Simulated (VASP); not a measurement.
## TiAlF: relaxation of cell and atoms with PBE

TiAlF:

```
CELL_PARAMETERS angstrom
4.11546 0.00000 0.00000
0.00000 4.11546 0.00000
0.00000 0.00000 2.89379
ATOMIC_POSITIONS crystal
Ti 0.50000 0.50000 0.50000
Al 0.00000 0.00000 0.00000
F 0.50000 0.50000 0.00000
```

The cell was generated, and may not be a known phase.

```yaml
Program: VASP 6.6.1
Task: relaxation of cell and atoms
Functional: PBE
Potentials_or_basis: VASP PAW PBE potentials, release 64 (Ti_sv, Al, F)
Cutoff: 600 eV
k_mesh: 4 × 4 × 6
Occupations: gaussian, width 0.1 eV
Spin: collinear spin
Starting_moments: "[1.0, 0.0, 0.0] μB"
Dipole_correction: no
Further_INCAR_settings: ALGO = Normal; EDIFF = 1e-06; IBRION = 2; EDIFFG = -0.04; NSW = 90; ISIF = 3
```

```json
{"Relaxed volume": "15.53 Å³/atom", "Relaxed cell": "a = 3.402 Å, b = 3.402 Å, c = 4.026 Å, α = 90.00°, β = 90.00°, γ = 90.00°", "Space group after relaxing (to 0.1 Å)": "P4/mmm (No. 123)", "Pressure after relaxing": "0.0 GPa", "Band gap on the k mesh": "zero (filled and empty bands overlap)", "Net moment": "0.00 μB per cell", "Valence electrons inside the program's atomic spheres": "Ti 10.11; Al 0.75; F 6.15"}
```

Stress tensor (GPa, compression positive):
```
-0.13  0.00  0.00
 0.00 -0.13  0.00
 0.00  0.00  0.35
```

Final structure:
```yaml
crystal:
  lattice:
    - [3.40229, 0.00000, 0.00000]
    - [0.00000, 3.40229, 0.00000]
    - [0.00000, 0.00000, 4.02579]
  atoms:
    - { symbol: Ti, position: [0.50000, 0.50000, 0.50000] }
    - { symbol: Al, position: [0.00000, 0.00000, 0.00000] }
    - { symbol: F, position: [0.50000, 0.50000, 0.00000] }
```

Levels at points of the mesh, in eV from the Fermi level:
Spin up:
```
           k point  band 9  band 10  band 11  band 12  band 13  band 14
(0.00, 0.00, 0.00)   -6.71    -0.86     0.57     0.57     0.61     1.47
(0.50, 0.00, 0.00)   -2.86    -2.56    -1.24     0.46     0.73     1.52
(0.50, 0.50, 0.00)   -3.94    -0.47    -0.47     1.03     1.03     1.76
(0.00, 0.00, 0.50)   -4.79    -4.11    -0.50     1.27     1.27     1.52
(0.50, 0.00, 0.50)   -1.92    -1.62    -1.23    -0.02     0.73     1.41
(0.50, 0.50, 0.50)   -2.03    -1.77     0.30     0.30     1.93     1.93
```
Spin down:
| k point | band 7 | band 8 | band 9 | band 10 | band 11 | band 12 | band 13 | band 14 | band 15 | band 16 |
| --- | --- | --- | --- | --- | --- | --- | --- | --- | --- | --- |
| (0.00, 0.00, 0.00) | -8.43 | -8.43 | -6.71 | -0.86 | 0.57 | 0.57 | 0.61 | 1.47 | 1.75 | 4.33 |
| (0.50, 0.00, 0.00) | -8.52 | -8.31 | -2.86 | -2.56 | -1.24 | 0.46 | 0.73 | 1.52 | 1.92 | 5.27 |
| (0.50, 0.50, 0.00) | -9.33 | -8.42 | -3.94 | -0.47 | -0.47 | 1.03 | 1.03 | 1.76 | 1.92 | 2.08 |
| (0.00, 0.00, 0.50) | -8.63 | -8.63 | -4.79 | -4.11 | -0.50 | 1.27 | 1.27 | 1.52 | 3.80 | 4.99 |
| (0.50, 0.00, 0.50) | -9.89 | -8.51 | -1.92 | -1.62 | -1.23 | -0.02 | 0.73 | 1.41 | 1.97 | 2.34 |
| (0.50, 0.50, 0.50) | -9.53 | -9.53 | -2.03 | -1.77 | 0.30 | 0.30 | 1.93 | 1.93 | 1.93 | 2.95 |

Wall time 24 min on 1 thread of Intel Xeon 8259CL (shared host), peak memory 0.24 GiB.

Caveat: the k points lie up to 0.46 Å⁻¹ apart in the final cell, too coarse for converged energies and pressures of a metal; a cell axis changed by over 15 % at a fixed basis, so the end point is rough.
